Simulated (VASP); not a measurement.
# Pd3I (I4/mmm) in VASP: further runs, part 2 of 2

VASP 6.6.1.

## 6. Single point, PBE

This run uses another cell than the first one, of 18.22 Å³/atom.

INCAR reads:

```
PREC = Accurate ; ENCUT = 520
EDIFF = 1E-7 ; ISMEAR = -1
SIGMA = 0.05 ; LREAL = F
LASPH = T ; NELM = 100
ALGO = Normal ; ISIF = 2
LWAVE = F ; LCHARG = F
GGA = PE ; NBANDS = 26
```

KPOINTS reads:

```
Automatic mesh
0
Gamma
  9 9 9
```

POSCAR reads:

```
Pd3I
1.0
   -2.1611676197      2.1611676197      3.9015790262
    2.1611676197     -2.1611676197      3.9015790262
    2.1611676197      2.1611676197     -3.9015790262
I Pd
1 3
Direct
    0.0000000000      0.0000000000      0.0000000000
    0.5000000000      0.5000000000      0.0000000000
    0.2500000000      0.7500000000      0.5000000000
    0.7500000000      0.2500000000      0.5000000000
```

Potentials or basis: VASP PAW PBE potentials, release 64 (I, Pd).

Run with:

```console
$ cat potpaw_PBE.64/I/POTCAR potpaw_PBE.64/Pd/POTCAR > POTCAR
$ mpirun -np 1 vasp_std > vasp.out
```

OUTCAR:

```text
PREC = Accurate
   ENCUT = 520
   EDIFF = 1E-7
   ISMEAR = -1
   LREAL = F
   LASPH = T
   NELM = 100
   ISIF = 2
   GGA = PE

 ion  position               nearest neighbor table
   1  0.000  0.000  0.000-   4 2.91   3 2.91   4 2.91   3 2.91   3 2.91   4 2.91   3 2.91   4 2.91
                             2 3.06   2 3.06   2 3.06   2 3.06
   2  0.500  0.500  0.000-   3 2.91   4 2.91   3 2.91   4 2.91   3 2.91   4 2.91   3 2.91   4 2.91
                             1 3.06   1 3.06   1 3.06   1 3.06
   3  0.250  0.750  0.500-   1 2.91   2 2.91   1 2.91   2 2.91   1 2.91   2 2.91   1 2.91   2 2.91
                             4 3.06   4 3.06   4 3.06   4 3.06
   4  0.750  0.250  0.500-   2 2.91   1 2.91   2 2.91   1 2.91   1 2.91   2 2.91   1 2.91   2 2.91
                             3 3.06   3 3.06   3 3.06   3 3.06

  LATTYP: Found a body centered tetragonal cell.
 ALAT       =     4.3223352394
 C/A-ratio  =     1.8053106990

  Lattice vectors:

 A1 = (  -2.1611676197,   2.1611676197,   3.9015790262)
 A2 = (   2.1611676197,  -2.1611676197,   3.9015790262)
 A3 = (   2.1611676197,   2.1611676197,  -3.9015790262)

Analysis of symmetry for initial positions (statically):
=====================================================================
 Subroutine PRICEL returns:
 Original cell was already a primitive cell.

 Routine SETGRP: Setting up the symmetry group for a
 body centered tetragonal supercell.

 Subroutine GETGRP returns: Found 16 space group operations
 (whereof 16 operations were pure point group operations)
 out of a pool of 16 trial point group operations.

The static configuration has the point symmetry D_4h.

Analysis of symmetry for dynamics (positions and initial velocities):
=====================================================================
 Subroutine PRICEL returns:
 Original cell was already a primitive cell.

 Routine SETGRP: Setting up the symmetry group for a
 body centered tetragonal supercell.

[... 127 lines left out ...]
     AMIX     =   0.40;   BMIX     =  1.00
     AMIX_MAG =   1.60;   BMIX_MAG =  1.00
  volume/ion in A,a.u.               =      18.22       122.97
  Fermi-wavevector in a.u.,A,eV,Ry     =   1.305919  2.467829 23.203715  1.705425
  Thomas-Fermi vector in A             =   2.436756
   LORBIT       =      0    0 simple, 1 ext, 2 COOP (PROOUT), +10 PAW based schemes
   GGA     = PE    functional components
   LHFCALC =     F    Hartree Fock is set to
   AEXX    =    0.0000 exact exchange contribution
   IVDW    =     0    specifies the selected vdW correction
   LEPSILON=     F    determine dielectric tensor
   LRPA    =     F    only Hartree local field effects (RPA)
 non-spin polarized calculation
  energy-cutoff  :      520.00
  volume of cell :       72.89
 maximum number of plane-waves:      1984
 NGX is ok and might be reduce to    40

 number of electron      36.9999996 magnetization

 Free energy of the ion-electron system (eV)
  ---------------------------------------------------
  ext. energy  EPLUGINS =         0.00000000
  ---------------------------------------------------
  free energy    TOTEN  =       -16.47430271 eV

  energy without entropy =      -16.45051963  energy(sigma->0) =      -16.46241117

 E-fermi :   9.3489     XC(G=0): -11.9996

 val. band max:        9.3399213078   @ k =  -0.2222  -0.4444   0.1111
 cond. band min:       9.3619279959   @ k =   0.3333   0.1111   0.1111
 fundamental gap:      0.0220066880
 Fermi energy:         9.3488576798

 k-point     1 :       0.0000    0.0000    0.0000
  band No.  band energies     occupation
      1      -5.6223      2.00000
      2       3.7267      2.00000
      3       3.9032      2.00000
      4       3.9032      2.00000
      5       5.1568      2.00000
      6       5.5939      2.00000
[... 685 lines left out ...]
     25      17.0349      0.00000
     26      17.3441      0.00000

 [... further k-points ...]

------------------------ aborting loop because EDIFF is reached ----------------------------------------

  FORCE on cell =-STRESS in cart. coord.  units (eV):
  Direction    XX          YY          ZZ          XY          YZ          ZX
  --------------------------------------------------------------------------------------
  -------------------------------------------------------------------------------------
  Total       -1.1046210     -1.1046210     -1.2484324      0.0000000     -0.0000000      0.0000000
  in kB      -24.2798826    -24.2798826    -27.4408984      0.0000000     -0.0000000      0.0000000
  external PRESSURE =     -25.3335546 kB  Pullay stress =       0.0000000 kB

 VOLUME and BASIS-vectors are now :
 -----------------------------------------------------------------------------
  energy-cutoff  :      520.00
  volume of cell :       72.89
      direct lattice vectors                 reciprocal lattice vectors
    -2.161167620  2.161167620  3.901579026     0.000000000  0.231356418  0.128153242
     2.161167620 -2.161167620  3.901579026     0.231356418  0.000000000  0.128153242
     2.161167620  2.161167620 -3.901579026     0.231356418  0.231356418  0.000000000

 POSITION                                       TOTAL-FORCE (eV/Angst)
 -----------------------------------------------------------------------------------
      0.00000      0.00000      0.00000        -0.000000      0.000000      0.000000
      0.00000      0.00000      3.90158        -0.000000      0.000000      0.000000
      2.16117      0.00000      1.95079         0.000000     -0.000000     -0.000000
      0.00000      2.16117      1.95079        -0.000000      0.000000      0.000000
 -----------------------------------------------------------------------------------
    total drift:                               -0.000000     -0.000000      0.000000

  FREE ENERGIE OF THE ION-ELECTRON SYSTEM (eV)
  ---------------------------------------------------
  free  energy   TOTEN  =       -16.4743027056 eV

  energy  without entropy=      -16.4505196332  energy(sigma->0) =      -16.46241117
```

stdout:

```text
POSCAR found type information on POSCAR I Pd
 POSCAR found :  2 types and       4 ions
 scaLAPACK will be used
 LDA part: xc-table for (Slater+PW92), standard interpolation
 POSCAR, INCAR and KPOINTS ok, starting setup
 FFT: planning ... GRIDC
 FFT: planning ... GRID_SOFT
 FFT: planning ... GRID
 WAVECAR not read
 entering main loop
```

Wall time 2 min (1 thread of Intel Xeon Platinum 8559C (Emerald Rapids), shared host); peak memory 0.31 GiB.

What came out:

```
Free energy            : -16.4743 eV
Pressure               : -2.5 GPa
Band gap on the k mesh : zero (an odd number of electrons rules out a gap without spin polarisation)
```

Caveat: spin-orbit coupling is left out, which moves the levels of the heavy elements.

## 7. Overview

| cell | gap on the mesh (eV) | pressure (GPa) |
| --- | --- | --- |
| a = 4.823 Å, angles 128.3, 128.3, 76.1°, 4 atoms | none | 7.8 |
| a = 4.857 Å, angles 128.3, 128.3, 76.1°, 4 atoms | none | 4.7 |
| a = 4.891 Å, angles 128.3, 128.3, 76.1°, 4 atoms | none | 1.9 |
| a = 4.924 Å, angles 128.3, 128.3, 76.1°, 4 atoms | none | -0.5 |
| a = 4.956 Å, angles 128.3, 128.3, 76.1°, 4 atoms | none | -2.5 |

Alike in all rows: task single point; level PBE; potentials or basis VASP PAW PBE potentials, release 64 (I, Pd); no spin polarisation; k mesh 9 × 9 × 9; cutoff (eV) 520; smearing fermi-dirac 0.05 eV.

Caveats: spin-orbit coupling is left out, which moves the levels of the heavy elements; the cell stands under pressure (at least some runs).

Absolute energies hang on the potentials; compare differences alone.

The gap in the log of VASP goes by the Fermi energy; the results here count the filled bands.